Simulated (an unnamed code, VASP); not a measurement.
## AlO2 in VASP and in the unnamed code

Contents of INCAR:

```
PREC = Accurate ; ENCUT = 600
EDIFF = 1E-7 ; ISMEAR = 0
SIGMA = 0.1 ; LREAL = False
LASPH = True ; NELM = 150
ALGO = Normal ; ISIF = 3
LWAVE = False ; LCHARG = False
ISPIN = 2 ; MAGMOM = 0 1 1
LORBIT = 11 ; GGA = PE
IBRION = 2 ; NSW = 90
EDIFFG = -0.04
```

Contents of KPOINTS:

```
Automatic mesh
0
Gamma
  6 6 6
```

POSCAR

```
AlO2
1.0
    0.0000000000      2.7461020100      2.7461020100
    2.7461020100      0.0000000000      2.7461020100
    2.7461020100      2.7461020100      0.0000000000
Al O
1 2
Direct
    0.5000000000      0.5000000000      0.5000000000
    0.0000000000      0.0000000000      0.0000000000
    0.2500000000      0.2500000000      0.2500000000
```

Input for the unnamed code:

```yaml
crystal:
  lattice:
    - [0.0, 2.74610201, 2.74610201]
    - [2.74610201, 0.0, 2.74610201]
    - [2.74610201, 2.74610201, 0.0]
  atoms:
    - { symbol: Al, position: [0.5, 0.5, 0.5] }
    - { symbol: O, position: [0.0, 0.0, 0.0], spin: 1.0 }
    - { symbol: O, position: [0.25, 0.25, 0.25], spin: 1.0 }
basis:
  ecutwfc: 420
kpoints:
  mp_grid: { grid: [6, 6, 6] }
hamiltonian:
  xc: pbe
scf:
  occupations: { method: gaussian, width: 0.1 }
  lower_state_search: "off"
output:
  forces: true
  stress: true
  eigenvalues: true
  populations: true
magnetization:
  spin_polarized: true
relax:
  adjacent_minimum: "off"
  f_tol: 0.04
  max_steps: 70
  cell: { stress_tol: 0.4 }
```

Alike in both runs: task relaxation of cell and atoms; functional PBE; k mesh 6 × 6 × 6; occupations gaussian, width 0.1 eV; collinear spin.

|  | VASP | unnamed code |
| --- | --- | --- |
| version | VASP 6.6.1 | unnamed code |
| potentials or method | VASP PAW PBE potentials, release 64 (Al, O) | scalar-relativistic, plane waves, PAW |
| plane-wave cutoff (eV) | 600 | 420 |
| valence electrons in the cell | 15 | 15 |

|  | VASP | unnamed code | unnamed code less VASP |
| --- | --- | --- | --- |
| gap on the k mesh at the Fermi level, each at its own relaxed structure (eV) | none | none | - |
| net moment per atom (μB) | 0.34 | 0.34 | 0.000 |
| size of the moment on the site where the two differ most (μB) | 0.57 | 0.62 | +0.050 |
| relaxed volume (Å³/atom) | 9.73 | 9.74 | +0.005 |
| relaxed length of the cell vector where the two differ most in proportion (Å) | 3.456 | 3.457 | +0.0006 |

Site moments also hang on the region over which each program counts them. A gap of «none» marks a metal or a gap that the smearing closes.

Noted on VASP's run: the volume moved by over 15 %.

Time and hardware:

- unnamed code: 13 s of wall time on 1 thread of an Intel Xeon Platinum 8375C (Ice Lake), started by `dft run input.yaml --threads 1 --pin off --max-ram 2560MiB --backend cpu --events-out ev --progress --plain --runs-dir out`.

Each time is that of a single run on a shared host, so it is rough. The unnamed code's time covers its whole relaxation, of 7 steps. The unnamed code was a development build. These times show the scale of the cost.
